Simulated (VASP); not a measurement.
# Cr (I4/mmm) in VASP: notebook

Runs on Cr. Level: PBEsol. Tasks: single point.

Everything below comes from runs of VASP 6.6.1. Logs are shortened: lines on timing, memory, paths and dates and some standing lists are left out, and cuts for length are marked.

## (1) The cell of the first run

Symmetry: I4/mmm, No. 139, tetragonal system. The conventional cell has a = 3.237 Å, b = 3.237 Å, c = 2.289 Å, α = 90.00°, β = 90.00°, γ = 90.00°. Cr (site symmetry 4/mmm) has 10 Cr at 2.29 to 2.56 Å within 3.0 Å.

## (2) Single point, PBEsol

The input, INCAR:

```
SYSTEM = Cr
  ALGO = Fast
  EDIFF = 1E-6
  ENCUT = 520
  GGA = PS
  ISIF = 2
  ISMEAR = 0
  LASPH = .TRUE.
  LCHARG = .TRUE.
  LELF = .TRUE.
  LREAL = .FALSE.
  LVHAR = .TRUE.
  LWAVE = .FALSE.
  NBANDS = 12
  NELM = 100
  PREC = Accurate
  SIGMA = 0.15
```

The input, KPOINTS:

```
k-points
0
G
  26 26 26
  0 0 0
```

The input, POSCAR:

```
Cr
1.0
   -1.6186156311      1.6186156311      1.1443612512
    1.6186156311     -1.6186156311      1.1443612512
    1.6186156311      1.6186156311     -1.1443612512
Cr
1
Direct
    0.0000000000      0.0000000000      0.0000000000
```

Potentials or basis: VASP PAW PBE potentials, release 64 (Cr_pv).

Command:

```bash
> cat potpaw_PBE.64/Cr_pv/POTCAR > POTCAR
> mpirun -np 1 vasp_std > vasp.out
```

OUTCAR:

```text
SYSTEM = Cr
   EDIFF = 1E-6
   ENCUT = 520
   GGA = PS
   ISIF = 2
   ISMEAR = 0
   LASPH = .TRUE.
   LREAL = .FALSE.
   NELM = 100
   PREC = Accurate

 ion  position               nearest neighbor table
   1  0.000  0.000  0.000-

  LATTYP: Found a body centered tetragonal cell.
 ALAT       =     3.2372312622
 C/A-ratio  =     0.7070000000

  Lattice vectors:

 A1 = (  -1.6186156311,   1.6186156311,   1.1443612512)
 A2 = (   1.6186156311,  -1.6186156311,   1.1443612512)
 A3 = (   1.6186156311,   1.6186156311,  -1.1443612512)

Analysis of symmetry for initial positions (statically):
=====================================================================
 Subroutine PRICEL returns:
 Original cell was already a primitive cell.

 Routine SETGRP: Setting up the symmetry group for a
 body centered tetragonal supercell.

 Subroutine GETGRP returns: Found 16 space group operations
 (whereof 16 operations were pure point group operations)
 out of a pool of 16 trial point group operations.

The static configuration has the point symmetry D_4h.

Analysis of symmetry for dynamics (positions and initial velocities):
=====================================================================
 Subroutine PRICEL returns:
 Original cell was already a primitive cell.

 Routine SETGRP: Setting up the symmetry group for a
 body centered tetragonal supercell.

 Subroutine GETGRP returns: Found 16 space group operations
 (whereof 16 operations were pure point group operations)
 out of a pool of 16 trial point group operations.

The dynamic configuration has the point symmetry D_4h.

 Subroutine INISYM returns: Found 16 space group operations
 (whereof 16 operations are pure point group operations),
 and found     1 'primitive' translations

----------------------------------------------------------------------------------------

                                     Primitive cell

  volume of cell :      11.9925

  direct lattice vectors                    reciprocal lattice vectors
    -1.618615631  1.618615631  1.144361251     0.000000000  0.308905950  0.436924965
     1.618615631 -1.618615631  1.144361251     0.308905950  0.000000000  0.436924965
     1.618615631  1.618615631 -1.144361251     0.308905950  0.308905950  0.000000000

  length of vectors
     2.559178735  2.559178735  2.559178735     0.535094675  0.535094675  0.436858985

  position of ions in fractional coordinates (direct lattice)
     0.000000000  0.000000000  0.000000000

  ion indices of the primitive-cell ions
   primitive index   ion index
[... 82 lines left out ...]
   TEBEG  =    0.0;   TEEND  =   0.0 temperature during run
   PSTRESS=    0.0 pullay stress
   NELECT =      12.0000    total number of electrons
   NUPDOWN=      -1.0000    fix difference up-down
   EMIN   =  10.00;   EMAX   =-10.00  energy-range for DOS
   EFERMI =   0.00;   METHOD = LEGACY
   ISMEAR =     0;   SIGMA  =   0.15  broadening in eV -4-tet -1-fermi 0-gaus
   EFERMI_NEDOS =   21; number of points for ismear=-14 and -15
   IALGO  =     68    algorithm
   IMIX   =      4    mixing-type and parameters
     AMIX     =   0.40;   BMIX     =  1.00
     AMIX_MAG =   1.60;   BMIX_MAG =  1.00
  volume/ion in A,a.u.               =      11.99        80.93
  Fermi-wavevector in a.u.,A,eV,Ry     =   1.637439  3.094310 36.480015  2.681205
  Thomas-Fermi vector in A             =   2.728578
   LORBIT       =      0    0 simple, 1 ext, 2 COOP (PROOUT), +10 PAW based schemes
   GGA     = PS    functional components
   LHFCALC =     F    Hartree Fock is set to
   AEXX    =    0.0000 exact exchange contribution
   IVDW    =     0    specifies the selected vdW correction
   LEPSILON=     F    determine dielectric tensor
   LRPA    =     F    only Hartree local field effects (RPA)
 non-spin polarized calculation
 RMM-DIIS sequential band-by-band and
 Gauss-broadening in eV      SIGMA  =   0.15
  energy-cutoff  :      520.00
  volume of cell :       11.99
 maximum number of plane-waves:       337
   NGX =  9   NGY =  9   NGZ =  9

 number of electron      11.9999999 magnetization

 Free energy of the ion-electron system (eV)
  ---------------------------------------------------
  ext. energy  EPLUGINS =         0.00000000
  ---------------------------------------------------
  free energy    TOTEN  =        -9.71808425 eV

  energy without entropy =       -9.70636305  energy(sigma->0) =       -9.71222365

 E-fermi :  10.4135     XC(G=0): -13.5570

 val. band max:       10.4128923319   @ k =   0.3846   0.1923   0.0000
 cond. band min:      10.4139293014   @ k =  -0.4231   0.5000   0.2692
 fundamental gap:      0.0010369695
 Fermi energy:        10.4135087546

 k-point     1 :       0.0000    0.0000    0.0000
  band No.  band energies     occupation
      1     -32.3070      2.00000
      2     -32.3070      2.00000
      3     -31.7542      2.00000
      4       2.6382      2.00000
      5       7.9658      2.00000
      6       9.0543      2.00000
      7      11.3085      0.00000
      8      11.3085      0.00000
      9      12.1458      0.00000
     10      17.6160      0.00000
     11      29.4174      0.00000
     12      29.4174      0.00000
[... 331 lines left out ...]
 k-point    24 :       0.3846    0.0385    0.0000
  band No.  band energies     occupation
      1     -33.0757      2.00000
      2     -32.4468      2.00000
      3     -32.3720      2.00000
      4       6.2281      2.00000
      5       7.4672      2.00000
      6      11.1003      0.00000
      7      11.5333      0.00000
      8      12.4027      0.00000
      9      13.4271      0.00000
     10      17.6148      0.00000
     11      23.1518      0.00000
     12      27.1113      0.00000

 [... further k-points ...]

------------------------ aborting loop because EDIFF is reached ----------------------------------------

  FORCE on cell =-STRESS in cart. coord.  units (eV):
  Direction    XX          YY          ZZ          XY          YZ          ZX
  --------------------------------------------------------------------------------------
  -------------------------------------------------------------------------------------
  Total       -1.2391235     -1.2391235      1.2743100      0.0000000     -0.0000000     -0.0000000
  in kB     -165.5444270   -165.5444270    170.2452814      0.0000000     -0.0000000     -0.0000000
  external PRESSURE =     -53.6145242 kB  Pullay stress =       0.0000000 kB

 VOLUME and BASIS-vectors are now :
 -----------------------------------------------------------------------------
  energy-cutoff  :      520.00
  volume of cell :       11.99
      direct lattice vectors                 reciprocal lattice vectors
    -1.618615631  1.618615631  1.144361251     0.000000000  0.308905950  0.436924965
     1.618615631 -1.618615631  1.144361251     0.308905950  0.000000000  0.436924965
     1.618615631  1.618615631 -1.144361251     0.308905950  0.308905950  0.000000000

 POSITION                                       TOTAL-FORCE (eV/Angst)
 -----------------------------------------------------------------------------------
      0.00000      0.00000      0.00000         0.000000     -0.000000      0.000000
 -----------------------------------------------------------------------------------
    total drift:                                0.000000     -0.000000      0.000000

  FREE ENERGIE OF THE ION-ELECTRON SYSTEM (eV)
  ---------------------------------------------------
  free  energy   TOTEN  =        -9.7180842537 eV

  energy  without entropy=       -9.7063630541  energy(sigma->0) =       -9.71222365
```

It took 1.8 min on 1 thread of Intel Xeon Platinum 8488C (Sapphire Rapids), shared host; peak memory 0.29 GiB.

What came out:

```yaml
Free_energy: -9.7181 eV
Pressure: -5.4 GPa
Band_gap_on_the_k_mesh: zero (band 6 reaches 12.94 eV, above the bottom of band 7 at 9.10 eV)
```

Stress tensor (GPa, compression positive):
```
-16.55   0.00   0.00
  0.00 -16.55   0.00
  0.00   0.00  17.02
```

Caveat: the PAW data sets were made with another functional, which shifts forces and pressure a little; the run has no spin polarisation. Spin polarisation is off, so any magnetic state and its effect on volume and gap are missing.

## (3) Single point, PBEsol

The input, INCAR:

```
PREC     = Accurate       # precision mode
ENCUT    = 520            # plane-wave cutoff, eV
EDIFF    = 1E-7           # SCF threshold, eV
ISMEAR   = 0              # smearing method
SIGMA    = 0.15           # smearing width, eV
LREAL    = F              # projectors in reciprocal space
LASPH    = T              # aspherical terms in the spheres
NELM     = 100            # most SCF steps
ALGO     = Fast           # electronic algorithm
ISIF     = 2              # what is computed and relaxed
LWAVE    = F              # write WAVECAR
LCHARG   = F              # write CHGCAR
GGA      = PS             # functional
NBANDS   = 12             # bands
```

The input, KPOINTS:

```
Automatic mesh
0
Gamma
  26 26 26
```

The input, POSCAR:

```
Cr
1.0
   -1.5222193075      1.5222193075      1.2938864114
    1.5222193075     -1.5222193075      1.2938864114
    1.5222193075      1.5222193075     -1.2938864114
Cr
1
Direct
    0.0000000000      0.0000000000      0.0000000000
```

Potentials or basis: VASP PAW PBE potentials, release 64 (Cr_pv).

Command:

```bash
> cat potpaw_PBE.64/Cr_pv/POTCAR > POTCAR
> mpirun -np 1 vasp_std > vasp.out
```

It took 2.1 min on 1 thread of Intel Xeon Platinum 8488C (Sapphire Rapids), shared host; peak memory 0.29 GiB.

Results (log left out):

* Free energy: -10.0030 eV
* Pressure: -14.2 GPa
* Band gap on the k mesh: zero (band 6 reaches 12.64 eV, above the bottom of band 7 at 9.33 eV)

Stress tensor (GPa, compression positive):
```
-27.10   0.00   0.00
  0.00 -27.10   0.00
  0.00   0.00  11.46
```

Levels at points of the mesh, in eV from the Fermi level:
```csv
k point,band 4,band 5,band 6,band 7,band 8,band 9
"(0.00, 0.00, 0.00)",-7.69,-1.59,-0.15,-0.15,0.23,1.65
"(0.50, 0.00, 0.00)",-4.21,-2.68,0.98,1.71,2.30,2.70
"(0.50, 0.50, 0.00)",-4.13,-1.08,0.13,0.17,1.02,2.69
"(0.50, 0.50, 0.50)",-4.27,-3.80,2.39,2.39,2.62,7.19
```

Caveat: the PAW data sets were made with another functional, which shifts forces and pressure a little; the run has no spin polarisation.

(Continued in part 2 of 2.)
